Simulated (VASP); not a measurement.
# Al2Ru (I4/mmm) in VASP: notebook, part 2 of 2

VASP 6.6.1. The steps go on from the part before.

## 4. Single point, PBEsol

This run uses another cell than the first one, of 13.39 Å³/atom.

Contents of INCAR:

```
PREC = Accurate ; ENCUT = 520
EDIFF = 1E-7 ; ISMEAR = 0
SIGMA = 0.1 ; LREAL = False
LASPH = True ; NELM = 60
ALGO = Fast ; ISIF = 2
LWAVE = False ; LCHARG = True
GGA = PS ; LELF = True
LVHAR = True ; NBANDS = 17
```

Contents of KPOINTS:

```
Automatic mesh
0
Gamma
  18 18 18
```

Contents of POSCAR:

```
Al2Ru
1.0
   -1.5500967698      1.5500967698      4.1791889049
    1.5500967698     -1.5500967698      4.1791889049
    1.5500967698      1.5500967698     -4.1791889049
Al Ru
2 1
Direct
    0.6595439481      0.6595439481      0.0000000000
    0.3404560519      0.3404560519      0.0000000000
    0.0000000000      0.0000000000      0.0000000000
```

Potentials or basis: VASP PAW PBE potentials, release 64 (Al, Ru_pv).

Launch:

```console
$ cat potpaw_PBE.64/Al/POTCAR potpaw_PBE.64/Ru_pv/POTCAR > POTCAR
$ mpirun -np 1 vasp_std > vasp.out
```

OUTCAR:

```text
PREC = Accurate
   ENCUT = 520
   EDIFF = 1E-7
   ISMEAR = 0
   LREAL = False
   LASPH = True
   NELM = 60
   ISIF = 2
   GGA = PS

 ion  position               nearest neighbor table
   1  0.660  0.660  0.000-   3 2.57   3 2.57   3 2.57   3 2.57   2 2.66   2 2.66   2 2.66   2 2.66
                             2 2.67   3 2.85
   2  0.340  0.340  0.000-   3 2.57   3 2.57   3 2.57   3 2.57   1 2.66   1 2.66   1 2.66   1 2.66
                             1 2.67   3 2.85
   3  0.000  0.000  0.000-   1 2.57   1 2.57   1 2.57   2 2.57   1 2.57   2 2.57   2 2.57   2 2.57
                             1 2.85   2 2.85

  LATTYP: Found a body centered tetragonal cell.
 ALAT       =     3.1001935396
 C/A-ratio  =     2.6960825842

  Lattice vectors:

 A1 = (  -1.5500967698,   1.5500967698,   4.1791889049)
 A2 = (   1.5500967698,  -1.5500967698,   4.1791889049)
 A3 = (   1.5500967698,   1.5500967698,  -4.1791889049)

Analysis of symmetry for initial positions (statically):
=====================================================================
 Subroutine PRICEL returns:
 Original cell was already a primitive cell.

 Routine SETGRP: Setting up the symmetry group for a
 body centered tetragonal supercell.

 Subroutine GETGRP returns: Found 16 space group operations
 (whereof 16 operations were pure point group operations)
 out of a pool of 16 trial point group operations.

The static configuration has the point symmetry D_4h.

Analysis of symmetry for dynamics (positions and initial velocities):
=====================================================================
 Subroutine PRICEL returns:
 Original cell was already a primitive cell.

 Routine SETGRP: Setting up the symmetry group for a
 body centered tetragonal supercell.

 Subroutine GETGRP returns: Found 16 space group operations
 (whereof 16 operations were pure point group operations)
 out of a pool of 16 trial point group operations.

The dynamic configuration has the point symmetry D_4h.

 Subroutine INISYM returns: Found 16 space group operations
[... 120 lines left out ...]
  volume/ion in A,a.u.               =      13.39        90.35
  Fermi-wavevector in a.u.,A,eV,Ry     =   1.297563  2.452038 22.907700  1.683668
  Thomas-Fermi vector in A             =   2.428947
   LORBIT       =      0    0 simple, 1 ext, 2 COOP (PROOUT), +10 PAW based schemes
   GGA     = PS    functional components
   LHFCALC =     F    Hartree Fock is set to
   AEXX    =    0.0000 exact exchange contribution
   IVDW    =     0    specifies the selected vdW correction
   LEPSILON=     F    determine dielectric tensor
   LRPA    =     F    only Hartree local field effects (RPA)
 non-spin polarized calculation
 RMM-DIIS sequential band-by-band and
 Gauss-broadening in eV      SIGMA  =   0.10
  energy-cutoff  :      520.00
  volume of cell :       40.17
 maximum number of plane-waves:      1098
   NGX = 17   NGY = 17   NGZ = 17

 number of electron      20.0000001 magnetization

 Free energy of the ion-electron system (eV)
  ---------------------------------------------------
  ext. energy  EPLUGINS =         0.00000000
  ---------------------------------------------------
  free energy    TOTEN  =       -20.31825765 eV

  energy without entropy =      -20.31704362  energy(sigma->0) =      -20.31765063

 E-fermi :  10.8480     XC(G=0): -12.1324

 val. band max:       10.8428057707   @ k =  -0.2778   0.2222   0.0000
 cond. band min:      10.8654083679   @ k =  -0.2778   0.2778   0.0000
 fundamental gap:      0.0226025972
 Fermi energy:        10.8480038027

 k-point     1 :       0.0000    0.0000    0.0000
  band No.  band energies     occupation
      1     -31.7612      2.00000
      2     -31.7612      2.00000
      3     -31.6824      2.00000
      4      -0.2410      2.00000
      5       5.2880      2.00000
      6       6.8937      2.00000
[... 457 lines left out ...]
      4       0.6821      2.00000
      5       5.7886      2.00000
      6       6.9733      2.00000
[... 9 lines left out ...]
     16      19.1745      0.00000
     17      21.9017      0.00000

 [... further k-points ...]

------------------------ aborting loop because EDIFF is reached ----------------------------------------

  FORCE on cell =-STRESS in cart. coord.  units (eV):
  Direction    XX          YY          ZZ          XY          YZ          ZX
  --------------------------------------------------------------------------------------
  -------------------------------------------------------------------------------------
  Total        1.0185927      1.0185927      1.0267982      0.0000000      0.0000000      0.0000000
  in kB       40.6295055     40.6295055     40.9568038      0.0000000      0.0000000      0.0000000
  external PRESSURE =      40.7386049 kB  Pullay stress =       0.0000000 kB

 VOLUME and BASIS-vectors are now :
 -----------------------------------------------------------------------------
  energy-cutoff  :      520.00
  volume of cell :       40.17
      direct lattice vectors                 reciprocal lattice vectors
    -1.550096770  1.550096770  4.179188905     0.000000000  0.322560507  0.119640440
     1.550096770 -1.550096770  4.179188905     0.322560507  0.000000000  0.119640440
     1.550096770  1.550096770 -4.179188905     0.322560507  0.322560507  0.000000000

 POSITION                                       TOTAL-FORCE (eV/Angst)
 -----------------------------------------------------------------------------------
      0.00000      0.00000      5.51272        -0.000000     -0.000000      0.001007
      0.00000      0.00000      2.84566         0.000000      0.000000     -0.001007
      0.00000      0.00000      0.00000        -0.000000     -0.000000      0.000000
 -----------------------------------------------------------------------------------
    total drift:                               -0.000000      0.000000     -0.000000

  FREE ENERGIE OF THE ION-ELECTRON SYSTEM (eV)
  ---------------------------------------------------
  free  energy   TOTEN  =       -20.3182576460 eV

  energy  without entropy=      -20.3170436152  energy(sigma->0) =      -20.31765063
```

stdout:

```text
POSCAR found type information on POSCAR AlRu
 POSCAR found :  2 types and       3 ions
 scaLAPACK will be used
 -----------------------------------------------------------------------------
|                                                                             |
|                                                                             |
|     You enforced a specific xc type in the INCAR file but a different       |
|     I HOPE YOU KNOW WHAT YOU ARE DOING!                                     |
|                                                                             |
 -----------------------------------------------------------------------------

 LDA part: xc-table for (Slater+PW92), standard interpolation
 POSCAR, INCAR and KPOINTS ok, starting setup
 FFT: planning ... GRIDC
 FFT: planning ... GRID_SOFT
 FFT: planning ... GRID
 WAVECAR not read
 entering main loop
```

Wall time 18 min (1 thread of Intel Xeon 8259CL, shared host); peak memory 0.46 GiB.

Results:

```
Free energy            : -20.3183 eV
Pressure               : 4.1 GPa
Band gap on the k mesh : zero (bands 10 and 11 overlap by 0.18 eV)
```

Levels at points of the mesh, in eV from the Fermi level:
| k point | band 8 | band 9 | band 10 | band 11 | band 12 | band 13 |
| --- | --- | --- | --- | --- | --- | --- |
| (0.00, 0.00, 0.00) | -2.05 | -1.95 | -0.99 | 2.51 | 4.60 | 6.20 |
| (0.50, 0.00, 0.00) | -2.78 | -2.63 | -1.47 | 0.61 | 3.17 | 5.17 |
| (0.50, 0.50, 0.00) | -3.19 | -1.27 | -0.35 | 0.29 | 1.91 | 2.05 |
| (0.50, 0.50, 0.50) | -1.60 | -1.60 | -0.96 | 3.18 | 3.18 | 6.30 |

Caveat: the cell stands under pressure; the PAW data sets were made with another functional, which shifts forces and pressure a little.

## 5. Overview

```tsv
cell	further INCAR settings	gap on the mesh (eV)	pressure (GPa)
a = 4.579 Å, angles 141.6, 141.6, 55.4°, 3 atoms, atomic positions A	ALGO = Fast; EDIFF = 1e-07; NBANDS = 17	none	25.2
a = 4.659 Å, angles 141.6, 141.6, 55.4°, 3 atoms, atomic positions B	ALGO = Fast; EDIFF = 1e-06; NBANDS = 17	none	12.1
a = 4.719 Å, angles 141.6, 141.6, 55.4°, 3 atoms, atomic positions C	ALGO = Fast; EDIFF = 1e-07; NBANDS = 17	none	4.1
```

Alike in all rows: task single point; level PBEsol; potentials or basis VASP PAW PBE potentials, release 64 (Al, Ru_pv); no spin polarisation; k mesh 18 × 18 × 18; cutoff (eV) 520; smearing gaussian 0.1 eV.

Caveats: the cell stands under pressure; the PAW data sets were made with another functional, which shifts forces and pressure a little.

Absolute energies hang on the potentials; compare differences alone.

The gap in the log of VASP goes by the Fermi energy; the results here count the filled bands.